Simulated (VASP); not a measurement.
# Ga3Ir2 (Pm-3m) in VASP: further runs

Ga3Ir2 is run at these levels: PBE; tasks: single point, relaxation of cell and atoms.

Everything below comes from runs of VASP 6.6.1. Logs are shortened: lines on timing, memory, paths and dates and some standing lists are left out, and cuts for length are marked.

### 1 The cell of the first run

Symmetry: Pm-3m, No. 221, cubic system. The conventional cell has a = 4.688 Å, b = 4.688 Å, c = 4.688 Å, α = 90.00°, β = 90.00°, γ = 90.00°. Within 3.1 Å of Ga (site symmetry 4/mmm) lie 2 Ir at 2.34 Å. Within 3.1 Å of Ir (site symmetry m-3m) lie 6 Ga at 2.34 Å. Ir (site symmetry m-3m) has 12 Ga at 3.32 Å and 8 Ir at 4.06 Å within 4.4 Å.

The cell was generated, and may not be a known phase.

### 2 Single point, PBE, collinear spin

INCAR reads:

```
  ALGO = Normal
  EDIFF = 1E-6
  ENCUT = 520
  GGA = PE
  ISIF = 2
  ISMEAR = 0
  ISPIN = 2
  LASPH = T
  LCHARG = T
  LELF = T
  LMAXMIX = 4
  LORBIT = 11
  LREAL = F
  LVHAR = T
  LWAVE = F
  MAGMOM = 0 0 0 1 1
  NBANDS = 40
  NELM = 150
  PREC = Accurate
  SIGMA = 0.1
```

KPOINTS reads:

```
k-points
0
Gamma
  4 4 4
```

POSCAR reads:

```
Ga3Ir2
1.0
    4.6883849292      0.0000000000      0.0000000000
    0.0000000000      4.6883849292      0.0000000000
    0.0000000000      0.0000000000      4.6883849292
Ga Ir
3 2
Direct
    0.5000000000      0.0000000000      0.0000000000
    0.0000000000      0.5000000000      0.0000000000
    0.0000000000      0.0000000000      0.5000000000
    0.0000000000      0.0000000000      0.0000000000
    0.5000000000      0.5000000000      0.5000000000
```

Potentials or basis: VASP PAW PBE potentials, release 64 (Ga_d, Ir).

Started as:

```
$ cat potpaw_PBE.64/Ga_d/POTCAR potpaw_PBE.64/Ir/POTCAR > POTCAR
$ mpirun -np 1 vasp_std > vasp.out
```

OUTCAR:

```text
EDIFF = 1E-6
   ENCUT = 520
   GGA = PE
   ISIF = 2
   ISMEAR = 0
   ISPIN = 2
   LASPH = T
   LORBIT = 11
   LREAL = F
   NELM = 150
   PREC = Accurate

 ion  position               nearest neighbor table
   1  0.500  0.000  0.000-   4 2.34   4 2.34
   2  0.000  0.500  0.000-   4 2.34   4 2.34
   3  0.000  0.000  0.500-   4 2.34   4 2.34
   4  0.000  0.000  0.000-   1 2.34   2 2.34   3 2.34   3 2.34   2 2.34   1 2.34
   5  0.500  0.500  0.500-

  LATTYP: Found a simple cubic cell.
 ALAT       =     4.6883849292

  Lattice vectors:

 A1 = (   4.6883849292,   0.0000000000,   0.0000000000)
 A2 = (   0.0000000000,   4.6883849292,   0.0000000000)
 A3 = (   0.0000000000,   0.0000000000,   4.6883849292)

Analysis of symmetry for initial positions (statically):
=====================================================================
 Subroutine PRICEL returns:
 Original cell was already a primitive cell.

 Routine SETGRP: Setting up the symmetry group for a
 simple cubic supercell.

 Subroutine GETGRP returns: Found 48 space group operations
 (whereof 48 operations were pure point group operations)
 out of a pool of 48 trial point group operations.

The static configuration has the point symmetry O_h .

Analysis of symmetry for dynamics (positions and initial velocities):
=====================================================================
 Subroutine PRICEL returns:
 Original cell was already a primitive cell.

 Routine SETGRP: Setting up the symmetry group for a
 simple cubic supercell.

 Subroutine GETGRP returns: Found 48 space group operations
 (whereof 48 operations were pure point group operations)
 out of a pool of 48 trial point group operations.

The dynamic configuration has the point symmetry O_h .

Analysis of structural, dynamic, and magnetic symmetry:
=====================================================================
 Subroutine PRICEL returns:
 Original cell was already a primitive cell.

 Routine SETGRP: Setting up the symmetry group for a
 simple cubic supercell.

 Subroutine GETGRP returns: Found 48 space group operations
 (whereof 48 operations were pure point group operations)
 out of a pool of 48 trial point group operations.

The overall configuration has the point symmetry O_h .

 Subroutine INISYM returns: Found 48 space group operations
[... 116 lines left out ...]
   IVDW    =     0    specifies the selected vdW correction
   LEPSILON=     F    determine dielectric tensor
   LRPA    =     F    only Hartree local field effects (RPA)
 spin polarized calculation
 Gauss-broadening in eV      SIGMA  =   0.10
  energy-cutoff  :      520.00
  volume of cell :      103.06
 maximum number of plane-waves:      2800
 NGX is ok and might be reduce to    36

 number of electron      56.9999959 magnetization      -0.0000392

 number of electron      56.9999959 magnetization       0.0002355

 Free energy of the ion-electron system (eV)
  ---------------------------------------------------
  ext. energy  EPLUGINS =         0.00000000
  ---------------------------------------------------
  free energy    TOTEN  =       -23.72920337 eV

  energy without entropy =      -23.71917188  energy(sigma->0) =      -23.72418763

 E-fermi :   4.4732     XC(G=0): -10.8486

 val. band max:        4.4158689535   @ k =   0.0000   0.0000   0.0000
 cond. band min:       4.5903075081   @ k =   0.5000   0.2500   0.2500
 fundamental gap:      0.1744385545
 Fermi energy:         4.4732377393

 spin component 1

 k-point     1 :       0.0000    0.0000    0.0000
  band No.  band energies     occupation
      1     -10.3994      1.00000
      2     -10.3560      1.00000
      3     -10.3560      1.00000
      4     -10.2903      1.00000
      5     -10.2903      1.00000
      6     -10.2903      1.00000
[... 419 lines left out ...]
     39      15.4771      0.00000
     40      16.4775      0.00000
 Fermi energy:         4.4732377393

 spin component 2

 k-point     1 :       0.0000    0.0000    0.0000
  band No.  band energies     occupation
      1     -10.3994      1.00000
      2     -10.3560      1.00000
      3     -10.3560      1.00000
      4     -10.2903      1.00000
      5     -10.2903      1.00000
      6     -10.2903      1.00000
[... 419 lines left out ...]
     39      15.4771      0.00000
     40      16.4775      0.00000

------------------------ aborting loop because EDIFF is reached ----------------------------------------

  FORCE on cell =-STRESS in cart. coord.  units (eV):
  Direction    XX          YY          ZZ          XY          YZ          ZX
  --------------------------------------------------------------------------------------
  -------------------------------------------------------------------------------------
  Total        0.0179746      0.0179746      0.0179746     -0.0000000     -0.0000000     -0.0000000
  in kB        0.2794467      0.2794467      0.2794467     -0.0000000     -0.0000000     -0.0000000
  external PRESSURE =       0.2794467 kB  Pullay stress =       0.0000000 kB

 VOLUME and BASIS-vectors are now :
 -----------------------------------------------------------------------------
  energy-cutoff  :      520.00
  volume of cell :      103.06
      direct lattice vectors                 reciprocal lattice vectors
     4.688384929  0.000000000  0.000000000     0.213293067  0.000000000  0.000000000
     0.000000000  4.688384929  0.000000000     0.000000000  0.213293067  0.000000000
     0.000000000  0.000000000  4.688384929     0.000000000  0.000000000  0.213293067

 POSITION                                       TOTAL-FORCE (eV/Angst)
 -----------------------------------------------------------------------------------
      2.34419      0.00000      0.00000         0.000000      0.000000      0.000000
      0.00000      2.34419      0.00000         0.000000      0.000000      0.000000
      0.00000      0.00000      2.34419         0.000000      0.000000      0.000000
      0.00000      0.00000      0.00000         0.000000      0.000000      0.000000
      2.34419      2.34419      2.34419         0.000000      0.000000      0.000000
 -----------------------------------------------------------------------------------
    total drift:                                0.000000      0.000000     -0.000000

  FREE ENERGIE OF THE ION-ELECTRON SYSTEM (eV)
  ---------------------------------------------------
  free  energy   TOTEN  =       -23.7292033688 eV

  energy  without entropy=      -23.7191718832  energy(sigma->0) =      -23.72418763

 total charge

# of ion       s       p       d       tot
------------------------------------------
    1        0.965   0.627  10.006  11.599
    2        0.965   0.627  10.006  11.599
    3        0.965   0.627  10.006  11.599
    4        0.792   0.649   7.468   8.909
    5        0.571   0.092   7.036   7.698
--------------------------------------------------
tot          4.259   2.623  44.522  51.403

 magnetization (x)

# of ion       s       p       d       tot
------------------------------------------
    1        0.000  -0.000  -0.000   0.000
    2        0.000  -0.000  -0.000   0.000
    3        0.000  -0.000  -0.000   0.000
    4        0.000   0.000  -0.000  -0.000
    5        0.000   0.000   0.000   0.000
--------------------------------------------------
tot          0.000  -0.000   0.000   0.000
```

Run time: 2.2 min. Hardware: 1 thread of Intel Xeon Platinum 8375C at 2.90GHz (Ice Lake), shared host; peak memory 0.26 GiB.

What came out:

* Free energy: -23.7292 eV
* Pressure: 0.0 GPa
* Net moment: 0.00 μB per cell
* Valence electrons inside the program's atomic spheres: Ga 11.60; Ir 8.91, 7.70

Caveat: spin-orbit coupling is left out, which moves the levels of the heavy elements.

### 3 Relaxation of cell and atoms, PBE

INCAR reads:

```
SYSTEM = Ga3Ir2
PREC = Accurate ; ENCUT = 600
EDIFF = 1E-6 ; ISMEAR = 0
SIGMA = 0.1 ; LREAL = .False.
LASPH = .True. ; NELM = 100
ALGO = Fast ; ISIF = 3
LWAVE = .False. ; LCHARG = .False.
GGA = PE ; IBRION = 2
NSW = 100 ; EDIFFG = -0.01
```

KPOINTS reads:

```
regular mesh
0
Gamma
  8 8 8
  0 0 0
```

POSCAR is that of step 2.

Potentials or basis: VASP PAW PBE potentials, release 64 (Ga_d, Ir).

Started as:

```
$ cat potpaw_PBE.64/Ga_d/POTCAR potpaw_PBE.64/Ir/POTCAR > POTCAR
$ mpirun -np 1 vasp_std > vasp.out
```

It took 4 min on 1 thread of Intel Xeon Platinum 8375C at 2.90GHz (Ice Lake), shared host; peak memory 0.32 GiB.

The run converged. Its results:

| Item | Value |
| --- | --- |
| Free energy | -23.6255 eV |
| Pressure after relaxing | 0.1 GPa |
| Band gap on the k mesh | zero (an odd number of electrons rules out a gap without spin polarisation) |

Final structure:
```yaml
crystal:
  lattice:
    - [4.68838, 0.00000, 0.00000]
    - [0.00000, 4.68838, 0.00000]
    - [0.00000, 0.00000, 4.68838]
  atoms:
    - { symbol: Ga, position: [0.50000, 0.00000, 0.00000] }
    - { symbol: Ga, position: [0.00000, 0.50000, 0.00000] }
    - { symbol: Ga, position: [0.00000, 0.00000, 0.50000] }
    - { symbol: Ir, position: [0.00000, 0.00000, 0.00000] }
    - { symbol: Ir, position: [0.50000, 0.50000, 0.50000] }
```

Levels at points of the mesh, in eV from the Fermi level:
```
           k point  band 27  band 28  band 29  band 30  band 31  band 32
(0.00, 0.00, 0.00)    -0.49    -0.49    -0.49    -0.04     2.90     2.90
(0.50, 0.00, 0.00)    -0.60     0.37     1.20     1.20     2.60     2.91
(0.50, 0.50, 0.00)    -0.41    -0.33    -0.32     1.02     2.10     2.10
(0.50, 0.50, 0.50)    -0.35     0.11     0.11     0.11     0.96     0.96
```

Caveat: the relaxation stopped at its first step, so nothing moved; spin-orbit coupling is left out, which moves the levels of the heavy elements.

The gap in the log of VASP goes by the Fermi energy; the results here count the filled bands.